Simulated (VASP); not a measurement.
Set up this calculation in VASP 6.6.1, as the native input.

```yaml
Task: single point
Functional: PBE
Potentials_or_basis: VASP PAW PBE potentials, release 64 (Cd, Te)
Cutoff: 500 eV
k_mesh: 8 × 8 × 8
Occupations: gaussian, width 0.02 eV
Spin: no spin polarisation
Dipole_correction: no
Further_INCAR_settings: ALGO = Normal; EDIFF = 1e-06; NBANDS = 16
```

The structure of CdTe lies in POSCAR:

```
CdTe
1.0
    0.0000000000      3.3101293195      3.3101293195
    3.3101293195      0.0000000000      3.3101293195
    3.3101293195      3.3101293195      0.0000000000
Cd Te
1 1
Direct
    0.0000000000      0.0000000000      0.0000000000
    0.2500000000      0.2500000000      0.2500000000
```

One way to write it, as run:

INCAR

```
SYSTEM = CdTe
ALGO = Normal
EDIFF = 1E-6
ENCUT = 500
GGA = PE
GGA_COMPAT = .False.
ISIF = 2
ISMEAR = 0
LASPH = .True.
LCHARG = .False.
LREAL = .False.
LWAVE = .False.
NBANDS = 16
NELM = 120
PREC = Accurate
SIGMA = 0.02
```

KPOINTS

```
k-points
0
Gamma
  8 8 8
  0 0 0
```

Potentials or basis: VASP PAW PBE potentials, release 64 (Cd, Te).

The run is started by

```console
$ cat potpaw_PBE.64/Cd/POTCAR potpaw_PBE.64/Te/POTCAR > POTCAR
$ mpirun -np 1 vasp_std > vasp.out
```

It gave:

| Quantity | Value |
| --- | --- |
| Pressure | 0.1 GPa |
| Band gap on the k mesh | 0.58 eV |

Caveat: semilocal functionals underestimate gaps, and a narrow one can read as zero; spin-orbit coupling is left out, which moves the levels of the heavy elements.

Run time: 27 s on 1 thread of Intel(R) Xeon(R) Processor (Emerald Rapids), with other jobs on the host, peak memory 0.22 GiB.
